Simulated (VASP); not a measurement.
# GaN: elastic constants with LDA

The system is GaN.

```
Ga N
1.0
     0.00000    2.13524    2.13524
     2.13524    0.00000    2.13524
     2.13524    2.13524    0.00000
Ga N
1 1
Direct
  0.00000 0.00000 0.00000
  0.50000 0.50000 0.50000
```

```yaml
Program: VASP 6.6.1
Task: elastic constants
Functional: LDA
Potentials_or_basis: VASP PAW LDA potentials, release 64 (Ga_d, N)
Cutoff: 600 eV
k_mesh: 9 × 9 × 9
Occupations: fermi-dirac, width 0.01 eV
Spin: no spin polarisation
Dipole_correction: no
Ions_in_elastic_constants: relaxed
Further_INCAR_settings: ALGO = Normal; EDIFF = 1e-08; IBRION = 6; POTIM = 0.015; NSW = 1; ISIF = 3
```

| Quantity | Value |
| --- | --- |
| Elastic constants C11, C12, C44 | 277, 144, 209 GPa |
| Voigt bulk modulus | 189 GPa |
| Highest phonon frequency at Γ, LO-TO splitting left out | 172 cm⁻¹ |

Phonon frequencies in cm⁻¹ (negative: imaginary):
```tsv
q point	frequencies
(0.000, 0.000, 0.000)	0 0 0 172 172 172
```

Elastic tensor in Voigt notation (GPa, in the Cartesian axes of the cell as first typed):
```
277 144 144   0   0   0
144 277 144   0   0   0
144 144 277   0   0   0
  0   0   0 209   0   0
  0   0   0   0 209   0
  0   0   0   0   0 209
```

Clamped-ion elastic tensor (GPa):
```
277 144 144   0   0   0
144 277 144   0   0   0
144 144 277   0   0   0
  0   0   0 209   0   0
  0   0   0   0 209   0
  0   0   0   0   0 209
```

It took 3.1 min on 1 thread of Intel Xeon 6975P-C, on a shared host, peak memory 0.24 GiB.

Note on the elastic constants: the cell is under a tension of 12.7 GPa (a pressure of −12.7 GPa), the mean of the first three numbers on OUTCAR's first "in kB" line. VASP's IBRION = 6 tables leave the pressure out of the nine constants of the upper-left block (C11, C12, …, C33). This is a convention, and it matters only for a stressed cell: the moduli and the test of stability need the slopes of stress against strain, which include it. So 12.7 GPa was taken from those nine, and the others, such as C44, are unchanged. That makes C11 277 GPa in place of 290, and the Voigt bulk modulus 189 GPa in place of 201.

Caveat: the cell is under stress, which shifts elastic constants.
